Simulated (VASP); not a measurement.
# Co (Im-3m) in VASP: notebook

Runs on Co. Level: PBE. Tasks: density of states.

Program: VASP 6.6.1. These are calculated values, not measurements. Logs are shortened: lines on timing, memory, paths and dates and some standing lists are left out, and cuts for length are marked.

### 1 The cell of the first run

It takes space group Im-3m (No. 229, cubic). The conventional cell has a = 2.763 Å, b = 2.763 Å, c = 2.763 Å, α = 90.00°, β = 90.00°, γ = 90.00°. Within 3.2 Å of Co (site symmetry m-3m) lie 14 Co at 2.39 to 2.76 Å.

### 2 Density of states, PBE

POSCAR reads:

```
Co
1.0
   -1.3814792932      1.3814792932      1.3814792932
    1.3814792932     -1.3814792932      1.3814792932
    1.3814792932      1.3814792932     -1.3814792932
Co
1
Direct
    0.0000000000      0.0000000000      0.0000000000
```

INCAR.step1 reads:

```
SYSTEM = Co
PREC     = Accurate       ! precision mode
ENCUT    = 520            ! plane-wave cutoff, eV
EDIFF    = 1E-6           ! SCF threshold, eV
ISMEAR   = -1             ! smearing method
SIGMA    = 0.05           ! smearing width, eV
LREAL    = .False.        ! projectors in reciprocal space
LASPH    = .True.         ! aspherical terms in the spheres
NELM     = 80             ! most SCF steps
ALGO     = Normal         ! electronic algorithm
ISIF     = 2              ! what is computed and relaxed
LWAVE    = .False.        ! write WAVECAR
LCHARG   = .True.         ! write CHGCAR
LMAXMIX  = 4              ! l up to which the mixer works
GGA      = PE             ! functional
NBANDS   = 10             ! bands
```

KPOINTS.step1 reads:

```
regular mesh
0
Gamma
  21 21 21
  0 0 0
```

INCAR.step2 reads:

```
SYSTEM = Co
PREC     = Accurate       ! precision mode
ENCUT    = 520            ! plane-wave cutoff, eV
EDIFF    = 1E-6           ! SCF threshold, eV
ISMEAR   = -5             ! smearing method
SIGMA    = 0.05           ! smearing width, eV
LREAL    = .False.        ! projectors in reciprocal space
LASPH    = .True.         ! aspherical terms in the spheres
NELM     = 80             ! most SCF steps
ALGO     = Normal         ! electronic algorithm
ISIF     = 2              ! what is computed and relaxed
LWAVE    = .False.        ! write WAVECAR
LCHARG   = .False.        ! write CHGCAR
LMAXMIX  = 4              ! l up to which the mixer works
GGA      = PE             ! functional
LORBIT   = 11             ! projections on sites
NEDOS    = 2001           ! points of the DOS
ICHARG   = 11             ! starting density
```

KPOINTS.step2 reads:

```
regular mesh
0
Gamma
  32 32 32
  0 0 0
```

Potentials or basis: VASP PAW PBE potentials, release 64 (Co).

Started as:

```
$ cat potpaw_PBE.64/Co/POTCAR > POTCAR
$ cp INCAR.step1 INCAR
$ cp KPOINTS.step1 KPOINTS
$ mpirun -np 1 vasp_std > vasp.out
$ cp INCAR.step2 INCAR
$ cp KPOINTS.step2 KPOINTS
$ mpirun -np 1 vasp_std > vasp.out
```

OUTCAR:

```text
SYSTEM = Co
   PREC = Accurate
   ENCUT = 520
   EDIFF = 1E-6
   ISMEAR = -5
   LREAL = .False.
   LASPH = .True.
   NELM = 80
   ISIF = 2
   GGA = PE
   LORBIT = 11
   ICHARG = 11

 ion  position               nearest neighbor table
   1  0.000  0.000  0.000-

  LATTYP: Found a body centered cubic cell.
 ALAT       =     2.7629585864

  Lattice vectors:

 A1 = (  -1.3814792932,   1.3814792932,   1.3814792932)
 A2 = (   1.3814792932,  -1.3814792932,   1.3814792932)
 A3 = (   1.3814792932,   1.3814792932,  -1.3814792932)

Analysis of symmetry for initial positions (statically):
=====================================================================
 Subroutine PRICEL returns:
 Original cell was already a primitive cell.

 Routine SETGRP: Setting up the symmetry group for a
 body centered cubic supercell.

 Subroutine GETGRP returns: Found 48 space group operations
 (whereof 48 operations were pure point group operations)
 out of a pool of 48 trial point group operations.

The static configuration has the point symmetry O_h .

Analysis of symmetry for dynamics (positions and initial velocities):
=====================================================================
 Subroutine PRICEL returns:
 Original cell was already a primitive cell.

 Routine SETGRP: Setting up the symmetry group for a
 body centered cubic supercell.

 Subroutine GETGRP returns: Found 48 space group operations
 (whereof 48 operations were pure point group operations)
 out of a pool of 48 trial point group operations.

The dynamic configuration has the point symmetry O_h .

 Subroutine INISYM returns: Found 48 space group operations
 (whereof 48 operations are pure point group operations),
 and found     1 'primitive' translations

----------------------------------------------------------------------------------------

                                     Primitive cell

  volume of cell :      10.5461

  direct lattice vectors                    reciprocal lattice vectors
    -1.381479293  1.381479293  1.381479293     0.000000000  0.361930868  0.361930868
     1.381479293 -1.381479293  1.381479293     0.361930868  0.000000000  0.361930868
     1.381479293  1.381479293 -1.381479293     0.361930868  0.361930868  0.000000000

  length of vectors
     2.392792325  2.392792325  2.392792325     0.511847542  0.511847542  0.511847542

  position of ions in fractional coordinates (direct lattice)
     0.000000000  0.000000000  0.000000000

  ion indices of the primitive-cell ions
   primitive index   ion index
                 1           1

----------------------------------------------------------------------------------------

 KPOINTS: regular mesh

Automatic generation of k-mesh.
 Grid dimensions read from file:
 generate k-points for:   32   32   32

 Generating k-lattice:

  Cartesian coordinates                     Fractional coordinates (reciprocal lattice)
     0.000000000  0.011310340  0.011310340     0.031250000  0.000000000  0.000000000
     0.011310340  0.000000000  0.011310340     0.000000000  0.031250000  0.000000000
     0.011310340  0.011310340  0.000000000     0.000000000  0.000000000  0.031250000

  Length of vectors
     0.015995236  0.015995236  0.015995236

  Shift w.r.t. Gamma in fractional coordinates (k-lattice)
     0.000000000  0.000000000  0.000000000

 TETIRR: Found  39615 inequivalent tetrahedra from   196608

 Subroutine IBZKPT returns following result:
 ===========================================

 Found    897 irreducible k-points:

 Following reciprocal coordinates:
            Coordinates               Weight
  0.000000  0.000000  0.000000      1.000000
  0.031250  0.000000  0.000000     12.000000
  0.062500  0.000000  0.000000     12.000000
  0.093750  0.000000  0.000000     12.000000
  0.125000  0.000000  0.000000     12.000000
  0.156250  0.000000  0.000000     12.000000
[... 16 lines left out ...]
  0.187500  0.031250 -0.000000     48.000000
  0.218750  0.031250 -0.000000     48.000000
 [... further k-points ...]
   k-points           NKPTS =    897   k-points in BZ     NKDIM =    897   number of bands    NBANDS=      8
   number of dos      NEDOS =   2001   number of ions     NIONS =      1
   total plane-waves  NPLWV =   5832
   dimension x,y,z NGX =    18 NGY =   18 NGZ =   18
   dimension x,y,z NGXF=    36 NGYF=   36 NGZF=   36
   ions per type =               1
   NGX,Y,Z   is equivalent  to a cutoff of  12.51, 12.51, 12.51 a.u.
   NGXF,Y,Z  is equivalent  to a cutoff of  25.01, 25.01, 25.01 a.u.
 SYSTEM =  Co
   PREC   = accura    normal or accurate (medium, high low for compatibility)
   ISTART =      0    job   : 0-new  1-cont  2-samecut
   ICHARG =     11    charge: 1-file 2-atom 10-const
   ISPIN  =      1    spin polarized calculation?
   LNONCOLLINEAR =      F non collinear calculations
   LSORBIT =      F    spin-orbit coupling
   LASPH  =      T    aspherical Exc in radial PAW
   ENCUT  =  520.0 eV  38.22 Ry    6.18 a.u.   4.45  4.45  4.45*2*pi/ulx,y,z
   NELM   =     80;   NELMIN=  2; NELMDL=  0     # of ELM steps
   EDIFF  = 0.1E-05   stopping-criterion for ELM
   LREAL  =      F    real-space projection
   EDIFFG = 0.1E-04   stopping-criterion for IOM
   NSW    =      0    number of steps for IOM
   IBRION =     -1    ionic relax: 0-MD 1-quasi-New 2-CG
   NFREE  =      0    steps in history (QN), initial steepest desc. (CG)
   ISIF   =      2    stress and relaxation
   ISYM   =      2    0-nonsym 1-usesym 2-fastsym
   POTIM  = 0.5000    time-step for ionic-motion
   TEBEG  =    0.0;   TEEND  =   0.0 temperature during run
   PSTRESS=    0.0 pullay stress
   NELECT =       9.0000    total number of electrons
   NUPDOWN=      -1.0000    fix difference up-down
   EMIN   =  10.00;   EMAX   =-10.00  energy-range for DOS
   EFERMI =   0.00;   METHOD = LEGACY
   ISMEAR =    -5;   SIGMA  =   0.05  broadening in eV -4-tet -1-fermi 0-gaus
   EFERMI_NEDOS =   21; number of points for ismear=-14 and -15
   IALGO  =     38    algorithm
   IMIX   =      4    mixing-type and parameters
     AMIX     =   0.40;   BMIX     =  1.00
     AMIX_MAG =   1.60;   BMIX_MAG =  1.00
  volume/ion in A,a.u.               =      10.55        71.17
  Fermi-wavevector in a.u.,A,eV,Ry     =   1.552833  2.934428 32.807577  2.411289
  Thomas-Fermi vector in A             =   2.657151
   LORBIT       =     11    0 simple, 1 ext, 2 COOP (PROOUT), +10 PAW based schemes
   GGA     = PE    functional components
   LHFCALC =     F    Hartree Fock is set to
   AEXX    =    0.0000 exact exchange contribution
   IVDW    =     0    specifies the selected vdW correction
   LEPSILON=     F    determine dielectric tensor
   LRPA    =     F    only Hartree local field effects (RPA)
 non-spin polarized calculation
 Fermi weights with tetrahedron method with Bloechl corrections
  energy-cutoff  :      520.00
  volume of cell :       10.55
 maximum number of plane-waves:       321
 NGX is ok and might be reduce to    18

 number of electron       9.0000011 magnetization

 Free energy of the ion-electron system (eV)
  ---------------------------------------------------
  ext. energy  EPLUGINS =         0.00000000
  ---------------------------------------------------
  free energy    TOTEN  =        -6.59623022 eV

  energy without entropy =       -6.59623022  energy(sigma->0) =       -6.59623022

 E-fermi :  10.4693     XC(G=0): -13.5822

 val. band max:       10.4898938800   @ k =  -0.3750  -0.3750   0.1250
 cond. band min:      10.4169838959   @ k =   0.4375   0.0000   0.0000
 fundamental gap:     -0.0729099842
 Fermi energy:        10.4692520119

 k-point     1 :       0.0000    0.0000    0.0000
  band No.  band energies     occupation
      1       1.5863      2.00000
      2       8.6754      2.00000
      3       8.6754      2.00000
      4       8.6754      2.00000
      5      10.2259      2.00000
      6      10.2259      2.00000
      7      36.5834      0.00000
      8      36.5834      0.00000

 k-point     2 :       0.0312    0.0000    0.0000
  band No.  band energies     occupation
      1       1.6285      2.00000
      2       8.6638      2.00000
      3       8.6744      2.00000
      4       8.6975      2.00000
      5      10.2135      2.00000
      6      10.2268      2.00000
      7      36.2966      0.00000
      8      36.5433      0.00000

 k-point     3 :       0.0625    0.0000    0.0000
  band No.  band energies     occupation
      1       1.7547      2.00000
      2       8.6294      2.00000
      3       8.6705      2.00000
      4       8.7632      2.00000
      5      10.1786      2.00000
      6      10.2295      2.00000
      7      35.5187      0.00000
      8      36.3538      0.00000

 k-point     4 :       0.0938    0.0000    0.0000
  band No.  band energies     occupation
      1       1.9627      2.00000
      2       8.5740      2.00000
      3       8.6608      2.00000
      4       8.8709      2.00000
      5      10.1279      2.00000
      6      10.2343      2.00000
      7      34.4059      0.00000
      8      36.0143      0.00000

 k-point     5 :       0.1250    0.0000    0.0000
  band No.  band energies     occupation
      1       2.2487      2.00000
      2       8.5000      2.00000
      3       8.6415      2.00000
      4       9.0183      2.00000
      5      10.0715      2.00000
      6      10.2415      2.00000
      7      33.0819      0.00000
      8      35.5034      0.00000

 k-point     6 :       0.1562    0.0000    0.0000
  band No.  band energies     occupation
      1       2.6069      2.00000
      2       8.4108      2.00000
      3       8.6098      2.00000
      4       9.2015      2.00000
      5      10.0211      2.00000
      6      10.2513      2.00000
      7      31.6313      0.00000
      8      34.8611      0.00000

 k-point     7 :       0.1875    0.0000    0.0000
  band No.  band energies     occupation
      1       3.0286      2.00000
      2       8.3102      2.00000
      3       8.5669      2.00000
      4       9.4158      2.00000
      5       9.9870      2.00000
      6      10.2641      2.00000
      7      30.1120      0.00000
      8      34.1498      0.00000
[... 133 lines left out ...]
 k-point    20 :       0.0938    0.0312    0.0000
  band No.  band energies     occupation
      1       2.1269      2.00000
      2       8.5412      2.00000
      3       8.6348      2.00000
      4       8.9619      2.00000
      5      10.0898      2.00000
      6      10.2416      2.00000
      7      33.7368      0.00000
      8      35.3341      0.00000

 k-point    21 :       0.1250    0.0312    0.0000
  band No.  band energies     occupation
      1       2.4493      2.00000
      2       8.4587      2.00000
      3       8.6089      2.00000
      4       9.1286      2.00000
      5      10.0343      2.00000
      6      10.2520      2.00000
      7      32.3625      0.00000
      8      34.7589      0.00000

 k-point    22 :       0.1562    0.0312    0.0000
  band No.  band energies     occupation
      1       2.8399      2.00000
      2       8.3630      2.00000
      3       8.5705      2.00000
      4       9.3290      2.00000
      5       9.9903      2.00000
      6      10.2651      2.00000
      7      30.8839      0.00000
      8      34.1146      0.00000

 k-point    23 :       0.1875    0.0313   -0.0000
  band No.  band energies     occupation
      1       3.2880      2.00000
      2       8.2582      2.00000
      3       8.5242      2.00000
      4       9.5579      2.00000
      5       9.9661      2.00000
      6      10.2811      2.00000
      7      29.3529      0.00000
      8      33.4370      0.00000

 k-point    24 :       0.2188    0.0313   -0.0000
  band No.  band energies     occupation
      1       3.7772      2.00000
      2       8.1486      2.00000
      3       8.4841      2.00000
      4       9.8084      2.00000
      5       9.9653      2.00000
      6      10.2997      2.00000
      7      27.8062      0.00000
      8      32.7598      0.00000

 [... further k-points ...]
[... 5 lines left out ...]
  --------------------------------------------------------------------------------------
  -------------------------------------------------------------------------------------
  Total       -0.0418967     -0.0418967     -0.0418967     -0.0000000      0.0000000     -0.0000000
  in kB       -6.3649815     -6.3649815     -6.3649815     -0.0000000      0.0000000     -0.0000000
  external PRESSURE =      -6.3649815 kB  Pullay stress =       0.0000000 kB

 VOLUME and BASIS-vectors are now :
 -----------------------------------------------------------------------------
  energy-cutoff  :      520.00
  volume of cell :       10.55
      direct lattice vectors                 reciprocal lattice vectors
    -1.381479293  1.381479293  1.381479293     0.000000000  0.361930868  0.361930868
     1.381479293 -1.381479293  1.381479293     0.361930868  0.000000000  0.361930868
     1.381479293  1.381479293 -1.381479293     0.361930868  0.361930868  0.000000000

 POSITION                                       TOTAL-FORCE (eV/Angst)
 -----------------------------------------------------------------------------------
      0.00000      0.00000      0.00000         0.000000     -0.000000     -0.000000
 -----------------------------------------------------------------------------------
    total drift:                                0.000000      0.000000      0.000000

  FREE ENERGIE OF THE ION-ELECTRON SYSTEM (eV)
  ---------------------------------------------------
  free  energy   TOTEN  =        -6.5962302244 eV

  energy  without entropy=       -6.5962302244  energy(sigma->0) =       -6.59623022

 total charge

# of ion       s       p       d       tot
------------------------------------------
    1        0.487   0.527   7.319   8.332
```

Wall time 85 s (1 thread of AMD EPYC 7R43 (Zen 3), shared host); peak memory 0.22 GiB.

Results:

| Item | Value |
| --- | --- |
| Valence electrons inside the program's atomic spheres | Co 8.33 |

Levels at points of the mesh, in eV from the Fermi level:
| k point | band 2 | band 3 | band 4 | band 5 | band 6 | band 7 |
| --- | --- | --- | --- | --- | --- | --- |
| (0.00, 0.00, 0.00) | -1.79 | -1.79 | -1.79 | -0.24 | -0.24 | 26.11 |
| (0.50, 0.00, 0.00) | -2.92 | -0.28 | -0.04 | 0.44 | 0.93 | 7.78 |
| (0.50, 0.50, 0.50) | -4.26 | 0.66 | 0.66 | 0.66 | 10.34 | 10.34 |

Caveat: the run has no spin polarisation; tetrahedron occupations give inexact forces and stress in metals.

[end of part 1 of 2]
